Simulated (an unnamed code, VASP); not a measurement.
Two plane-wave programs on In2O

```xyz
3
Lattice="0.0000 2.9466 2.9466 2.9466 0.0000 2.9466 2.9466 2.9466 0.0000" Properties=species:S:1:pos:R:3 pbc="T T T"
O     0.0000    0.0000    0.0000
In    1.4733    1.4733    1.4733
In    4.4199    4.4199    4.4199
```

Alike in both runs: task relaxation of cell and atoms; functional PBE; k mesh 10 × 10 × 10; occupations fermi-dirac, width 0.03 eV; no spin polarisation.

```csv
,VASP,unnamed code
version,VASP 6.6.1,unnamed code
potentials or method,"VASP PAW PBE potentials, release 64 (O, In_d)","PAW with the unnamed code's default frozen-core files, scalar-relativistic"
plane-wave cutoff (eV),600,420
valence electrons in the cell,32,32
```

```csv
,VASP,unnamed code,unnamed code less VASP
relaxed volume (Å³/atom),21.96,21.97,+0.011
relaxed length of the cell vector where the two differ most in proportion (Å),4.534,4.534,+0.0007
```

Noted on VASP's run: the volume moved by over 15 %.

How long it took:

- unnamed code: 12 s of wall time on 1 thread of an Intel Xeon 6975P-C (Granite Rapids), started by `dft run input.yaml --threads 1 --pin off --max-ram 4096MiB --backend cpu --events-out ev --progress --plain --runs-dir out`.

Each time is that of a single run on a shared host, so it is rough. The unnamed code's time covers its whole relaxation, of 9 steps. The unnamed code was a development build. These times show the scale of the cost.
